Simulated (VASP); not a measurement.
# Yb (Pm-3n) in VASP: single point with r2SCAN

Aim: the single point of Yb with r2SCAN.

All numbers are computed with VASP 6.6.1; they aren't measurements. Logs are shortened: lines on timing, memory, paths and dates and some standing lists are left out, and cuts for length are marked.

## (1) The cell of the first run

The structure is cubic, space group Pm-3n (No. 223). Conventional cell: a = 6.579 Å, b = 6.579 Å, c = 6.579 Å, α = 90.00°, β = 90.00°, γ = 90.00°. Within 4.8 Å of Yb (site symmetry m-3) lie 12 Yb at 3.68 Å. Yb (site symmetry -4m2) has 14 Yb at 3.29 to 4.03 Å within 4.3 Å.

## (2) Single point, r2SCAN

File POSCAR:

```
Yb
1.0
    6.5789157208      0.0000000000      0.0000000000
    0.0000000000      6.5789157208      0.0000000000
    0.0000000000      0.0000000000      6.5789157208
Yb
8
Direct
    1.0000000000      0.0000000000      1.0000000000
    0.5000000000      0.5000000000      0.5000000000
    0.2500000000      1.0000000000      0.5000000000
    0.7500000000      1.0000000000      0.5000000000
    0.5000000000      0.2500000000      1.0000000000
    0.5000000000      0.7500000000      1.0000000000
    0.0000000000      0.5000000000      0.2500000000
    0.0000000000      0.5000000000      0.7500000000
```

File INCAR.step1:

```
SYSTEM = Yb
PREC = Accurate ; ENCUT = 520
ISMEAR = -1 ; SIGMA = 0.1
LREAL = .False. ; LASPH = .True.
NELM = 100 ; NBANDS = 106
GGA = PE ; ALGO = Normal
EDIFF = 1E-4 ; LWAVE = .True.
LCHARG = .False.
```

File INCAR.step2:

```
SYSTEM = Yb
PREC = Accurate ; ENCUT = 520
EDIFF = 1E-7 ; ISMEAR = -1
SIGMA = 0.1 ; LREAL = .False.
LASPH = .True. ; NELM = 100
ALGO = Normal ; ISIF = 2
LWAVE = .False. ; LCHARG = .False.
METAGGA = R2SCAN ; LMIXTAU = .True.
NBANDS = 106 ; ISTART = 1
```

File KPOINTS:

```
regular mesh
0
Gamma
  4 4 4
  0 0 0
```

Potentials or basis: VASP PAW PBE potentials, release 64 (Yb).

On the command line:

```console
$ cat potpaw_PBE.64/Yb/POTCAR > POTCAR
$ cp INCAR.step1 INCAR
$ mpirun -np 1 vasp_std > vasp.out
$ cp INCAR.step2 INCAR
$ mpirun -np 1 vasp_std > vasp.out
```

OUTCAR:

```text
SYSTEM = Yb
   PREC = Accurate
   ENCUT = 520
   EDIFF = 1E-7
   ISMEAR = -1
   LREAL = .False.
   LASPH = .True.
   NELM = 100
   ISIF = 2
   METAGGA = R2SCAN
   ISTART = 1

 ion  position               nearest neighbor table
   1  0.000  0.000  0.000-   3 3.68   4 3.68   5 3.68   6 3.68   7 3.68   8 3.68   3 3.68   4 3.68
                             7 3.68   8 3.68   5 3.68   6 3.68
   2  0.500  0.500  0.500-   3 3.68   4 3.68   5 3.68   6 3.68   7 3.68   8 3.68   5 3.68   6 3.68
                             3 3.68   4 3.68   7 3.68   8 3.68
   3  0.250  0.000  0.500-   4 3.29   4 3.29   1 3.68   1 3.68   2 3.68   2 3.68
   4  0.750  0.000  0.500-   3 3.29   3 3.29   1 3.68   1 3.68   2 3.68   2 3.68
   5  0.500  0.250  0.000-   6 3.29   6 3.29   1 3.68   2 3.68   2 3.68   1 3.68
   6  0.500  0.750  0.000-   5 3.29   5 3.29   1 3.68   2 3.68   2 3.68   1 3.68
   7  0.000  0.500  0.250-   8 3.29   8 3.29   1 3.68   2 3.68   1 3.68   2 3.68
   8  0.000  0.500  0.750-   7 3.29   7 3.29   1 3.68   2 3.68   1 3.68   2 3.68

  LATTYP: Found a simple cubic cell.
 ALAT       =     6.5789157208

  Lattice vectors:

 A1 = (   6.5789157208,   0.0000000000,   0.0000000000)
 A2 = (   0.0000000000,   6.5789157208,   0.0000000000)
 A3 = (   0.0000000000,   0.0000000000,   6.5789157208)

Analysis of symmetry for initial positions (statically):
=====================================================================
 Subroutine PRICEL returns:
 Original cell was already a primitive cell.

 Routine SETGRP: Setting up the symmetry group for a
 simple cubic supercell.

 Subroutine GETGRP returns: Found 48 space group operations
 (whereof 24 operations were pure point group operations)
 out of a pool of 48 trial point group operations.

The static configuration has the point symmetry T_h .
 The point group associated with its full space group is O_h .

Analysis of symmetry for dynamics (positions and initial velocities):
=====================================================================
 Subroutine PRICEL returns:
 Original cell was already a primitive cell.

 Routine SETGRP: Setting up the symmetry group for a
 simple cubic supercell.

 Subroutine GETGRP returns: Found 48 space group operations
 (whereof 24 operations were pure point group operations)
 out of a pool of 48 trial point group operations.

The dynamic configuration has the point symmetry T_h .
 The point group associated with its full space group is O_h .

 Subroutine INISYM returns: Found 48 space group operations
 (whereof 24 operations are pure point group operations),
 and found     1 'primitive' translations

----------------------------------------------------------------------------------------

                                     Primitive cell

  volume of cell :     284.7495

  direct lattice vectors                    reciprocal lattice vectors
     6.578915721  0.000000000  0.000000000     0.152000731  0.000000000  0.000000000
     0.000000000  6.578915721  0.000000000     0.000000000  0.152000731  0.000000000
     0.000000000  0.000000000  6.578915721     0.000000000  0.000000000  0.152000731

  length of vectors
     6.578915721  6.578915721  6.578915721     0.152000731  0.152000731  0.152000731

  position of ions in fractional coordinates (direct lattice)
     0.000000000  0.000000000  0.000000000
     0.500000000  0.500000000  0.500000000
     0.250000000  0.000000000  0.500000000
     0.750000000  0.000000000  0.500000000
     0.500000000  0.250000000  0.000000000
     0.500000000  0.750000000  0.000000000
     0.000000000  0.500000000  0.250000000
     0.000000000  0.500000000  0.750000000

  ion indices of the primitive-cell ions
   primitive index   ion index
                 1           1
                 2           2
                 3           3
                 4           4
                 5           5
                 6           6
                 7           7
                 8           8

----------------------------------------------------------------------------------------

 KPOINTS: regular mesh

Automatic generation of k-mesh.
 Grid dimensions read from file:
 generate k-points for:    4    4    4

 Generating k-lattice:

  Cartesian coordinates                     Fractional coordinates (reciprocal lattice)
     0.038000183  0.000000000  0.000000000     0.250000000  0.000000000  0.000000000
     0.000000000  0.038000183  0.000000000     0.000000000  0.250000000  0.000000000
     0.000000000  0.000000000  0.038000183     0.000000000  0.000000000  0.250000000

  Length of vectors
     0.038000183  0.038000183  0.038000183

  Shift w.r.t. Gamma in fractional coordinates (k-lattice)
     0.000000000  0.000000000  0.000000000

 Subroutine IBZKPT returns following result:
 ===========================================

 Found     10 irreducible k-points:

 Following reciprocal coordinates:
            Coordinates               Weight
  0.000000  0.000000  0.000000      1.000000
  0.250000  0.000000  0.000000      6.000000
  0.500000  0.000000  0.000000      3.000000
  0.250000  0.250000  0.000000     12.000000
  0.500000  0.250000  0.000000     12.000000
  0.500000  0.500000  0.000000      3.000000
  0.250000  0.250000  0.250000      8.000000
  0.500000  0.250000  0.250000     12.000000
  0.500000  0.500000  0.250000      6.000000
  0.500000  0.500000  0.500000      1.000000
   k-points           NKPTS =     10   k-points in BZ     NKDIM =     10   number of bands    NBANDS=    106
   number of dos      NEDOS =    301   number of ions     NIONS =      8
   total plane-waves  NPLWV = 125000
   dimension x,y,z NGX =    50 NGY =   50 NGZ =   50
   dimension x,y,z NGXF=   100 NGYF=  100 NGZF=  100
   ions per type =               8
   NGX,Y,Z   is equivalent  to a cutoff of  12.63, 12.63, 12.63 a.u.
   NGXF,Y,Z  is equivalent  to a cutoff of  25.27, 25.27, 25.27 a.u.
 SYSTEM =  Yb
   PREC   = accura    normal or accurate (medium, high low for compatibility)
   ISTART =      1    job   : 0-new  1-cont  2-samecut
   ICHARG =      0    charge: 1-file 2-atom 10-const
   ISPIN  =      1    spin polarized calculation?
   LNONCOLLINEAR =      F non collinear calculations
   LSORBIT =      F    spin-orbit coupling
   LASPH  =      T    aspherical Exc in radial PAW
   ENCUT  =  520.0 eV  38.22 Ry    6.18 a.u.  12.23 12.23 12.23*2*pi/ulx,y,z
   NELM   =    100;   NELMIN=  2; NELMDL=  0     # of ELM steps
   EDIFF  = 0.1E-06   stopping-criterion for ELM
   LREAL  =      F    real-space projection
   EDIFFG = 0.1E-05   stopping-criterion for IOM
   NSW    =      0    number of steps for IOM
   IBRION =     -1    ionic relax: 0-MD 1-quasi-New 2-CG
   NFREE  =      0    steps in history (QN), initial steepest desc. (CG)
   ISIF   =      2    stress and relaxation
   ISYM   =      2    0-nonsym 1-usesym 2-fastsym
   POTIM  = 0.5000    time-step for ionic-motion
   TEBEG  =    0.0;   TEEND  =   0.0 temperature during run
   PSTRESS=    0.0 pullay stress
   NELECT =     192.0000    total number of electrons
   NUPDOWN=      -1.0000    fix difference up-down
   EMIN   =  10.00;   EMAX   =-10.00  energy-range for DOS
   EFERMI =   0.00;   METHOD = LEGACY
   ISMEAR =    -1;   SIGMA  =   0.10  broadening in eV -4-tet -1-fermi 0-gaus
   EFERMI_NEDOS =   21; number of points for ismear=-14 and -15
   IALGO  =     38    algorithm
   IMIX   =      4    mixing-type and parameters
     AMIX     =   0.40;   BMIX     =  1.00
     AMIX_MAG =   1.60;   BMIX_MAG =  1.00
  volume/ion in A,a.u.               =      35.59       240.20
  Fermi-wavevector in a.u.,A,eV,Ry     =   1.435559  2.712812 28.039273  2.060828
  Thomas-Fermi vector in A             =   2.554844
   LORBIT       =      0    0 simple, 1 ext, 2 COOP (PROOUT), +10 PAW based schemes
   METAGGA = R2SCAN    functional components
   LHFCALC =     F    Hartree Fock is set to
   AEXX    =    0.0000 exact exchange contribution
   IVDW    =     0    specifies the selected vdW correction
   LEPSILON=     F    determine dielectric tensor
   LRPA    =     F    only Hartree local field effects (RPA)
 non-spin polarized calculation
  energy-cutoff  :      520.00
  volume of cell :      284.75
 maximum number of plane-waves:      7712
 NGX is ok and might be reduce to    50

 number of electron     192.0000015 magnetization

 Free energy of the ion-electron system (eV)
  ---------------------------------------------------
  ext. energy  EPLUGINS =         0.00000000
  ---------------------------------------------------
  free energy    TOTEN  =      -284.21713829 eV

  energy without entropy =     -283.64770864  energy(sigma->0) =     -283.93242347

 E-fermi :   1.6379     XC(G=0): -10.1834

 val. band max:        1.5897577563   @ k =   0.2500   0.0000   0.0000
 cond. band min:       1.7075665538   @ k =   0.2500   0.2500   0.0000
 fundamental gap:      0.1178087975
 Fermi energy:         1.6378685099

 k-point     1 :       0.0000    0.0000    0.0000
  band No.  band energies     occupation
      1     -51.8643      2.00000
      2     -51.8582      2.00000
      3     -51.8386      2.00000
      4     -51.8386      2.00000
      5     -51.8378      2.00000
      6     -51.8126      2.00000
[... 98 lines left out ...]
    105       2.5388      0.00024
    106       2.5388      0.00024

 k-point     2 :       0.2500    0.0000    0.0000
  band No.  band energies     occupation
      1     -51.8628      2.00000
      2     -51.8584      2.00000
      3     -51.8390      2.00000
      4     -51.8385      2.00000
      5     -51.8347      2.00000
      6     -51.8165      2.00000
[... 98 lines left out ...]
    105       2.4743      0.00047
    106       2.5521      0.00021

 k-point     3 :       0.5000    0.0000    0.0000
  band No.  band energies     occupation
      1     -51.8600      2.00000
      2     -51.8600      2.00000
      3     -51.8393      2.00000
      4     -51.8393      2.00000
      5     -51.8258      2.00000
      6     -51.8258      2.00000
[... 98 lines left out ...]
    105       2.7304      0.00004
    106       2.7356      0.00003

 k-point     4 :       0.2500    0.2500    0.0000
  band No.  band energies     occupation
      1     -51.8616      2.00000
      2     -51.8584      2.00000
      3     -51.8393      2.00000
      4     -51.8355      2.00000
      5     -51.8347      2.00000
      6     -51.8169      2.00000
[... 98 lines left out ...]
    105       2.6130      0.00012
    106       2.6282      0.00010

 k-point     5 :       0.5000    0.2500    0.0000
  band No.  band energies     occupation
      1     -51.8594      2.00000
      2     -51.8594      2.00000
      3     -51.8398      2.00000
      4     -51.8356      2.00000
      5     -51.8261      2.00000
      6     -51.8258      2.00000
[... 98 lines left out ...]
    105       2.8419      0.00001
    106       2.8791      0.00001

 k-point     6 :       0.5000    0.5000    0.0000
  band No.  band energies     occupation
      1     -51.8588      2.00000
      2     -51.8588      2.00000
      3     -51.8404      2.00000
      4     -51.8283      2.00000
      5     -51.8258      2.00000
      6     -51.8258      2.00000
[... 98 lines left out ...]
    105       2.7621      0.00003
    106       2.9825      0.00000

 k-point     7 :       0.2500    0.2500    0.2500
  band No.  band energies     occupation
      1     -51.8606      2.00000
      2     -51.8584      2.00000
      3     -51.8360      2.00000
      4     -51.8353      2.00000
      5     -51.8353      2.00000
      6     -51.8168      2.00000
[... 98 lines left out ...]
    105       2.7116      0.00004
    106       2.8164      0.00002

 k-point     8 :       0.5000    0.2500    0.2500
  band No.  band energies     occupation
      1     -51.8589      2.00000
      2     -51.8589      2.00000
      3     -51.8360      2.00000
      4     -51.8360      2.00000
      5     -51.8261      2.00000
      6     -51.8261      2.00000
[... 98 lines left out ...]
    105       2.8325      0.00001
    106       2.8325      0.00001

 k-point     9 :       0.5000    0.5000    0.2500
  band No.  band energies     occupation
      1     -51.8585      2.00000
      2     -51.8585      2.00000
      3     -51.8363      2.00000
      4     -51.8278      2.00000
      5     -51.8262      2.00000
      6     -51.8262      2.00000
[... 98 lines left out ...]
    105       2.8688      0.00001
    106       2.9312      0.00000

 k-point    10 :       0.5000    0.5000    0.5000
  band No.  band energies     occupation
      1     -51.8582      2.00000
      2     -51.8582      2.00000
      3     -51.8265      2.00000
      4     -51.8265      2.00000
      5     -51.8265      2.00000
      6     -51.8265      2.00000
[... 98 lines left out ...]
    105       2.9156      0.00001
    106       2.9156      0.00001

------------------------ aborting loop because EDIFF is reached ----------------------------------------

  FORCE on cell =-STRESS in cart. coord.  units (eV):
  Direction    XX          YY          ZZ          XY          YZ          ZX
  --------------------------------------------------------------------------------------
  -------------------------------------------------------------------------------------
  Total       -0.5716082     -0.5716082     -0.5716082      0.0000000      0.0000000     -0.0000000
  in kB       -3.2162222     -3.2162222     -3.2162222      0.0000000      0.0000000     -0.0000000
  external PRESSURE =      -3.2162222 kB  Pullay stress =       0.0000000 kB

 VOLUME and BASIS-vectors are now :
 -----------------------------------------------------------------------------
  energy-cutoff  :      520.00
  volume of cell :      284.75
      direct lattice vectors                 reciprocal lattice vectors
     6.578915721  0.000000000  0.000000000     0.152000731  0.000000000  0.000000000
     0.000000000  6.578915721  0.000000000     0.000000000  0.152000731  0.000000000
     0.000000000  0.000000000  6.578915721     0.000000000  0.000000000  0.152000731

 POSITION                                       TOTAL-FORCE (eV/Angst)
 -----------------------------------------------------------------------------------
      0.00000      0.00000      0.00000        -0.000000      0.000000      0.000000
      3.28946      3.28946      3.28946        -0.000000      0.000000      0.000000
      1.64473      0.00000      3.28946        -0.000000     -0.000000     -0.000000
      4.93419      0.00000      3.28946         0.000000      0.000000      0.000000
      3.28946      1.64473      0.00000        -0.000000      0.000000      0.000000
      3.28946      4.93419      0.00000         0.000000     -0.000000     -0.000000
      0.00000      3.28946      1.64473        -0.000000      0.000000      0.000000
      0.00000      3.28946      4.93419         0.000000     -0.000000     -0.000000
 -----------------------------------------------------------------------------------
    total drift:                                0.000000     -0.000000     -0.000000

  FREE ENERGIE OF THE ION-ELECTRON SYSTEM (eV)
  ---------------------------------------------------
  free  energy   TOTEN  =      -284.2171382932 eV

  energy  without entropy=     -283.6477086425  energy(sigma->0) =     -283.93242347
```

Wall time 77 min (1 thread of Intel Xeon 6975P-C (Granite Rapids), shared host); peak memory 0.54 GiB.

What came out:

```yaml
Free_energy: -284.2171 eV
Pressure: -0.3 GPa
Band_gap_on_the_k_mesh: zero (bands 96 and 97 overlap by 0.28 eV)
```

Caveat: the PAW data sets were made with another functional, which shifts forces and pressure a little; spin-orbit coupling is left out, which moves the levels of the heavy elements. Spin polarisation is off, so any magnetic state and its effect on volume and gap are missing.

The gap in the log of VASP goes by the Fermi energy; the results here count the filled bands.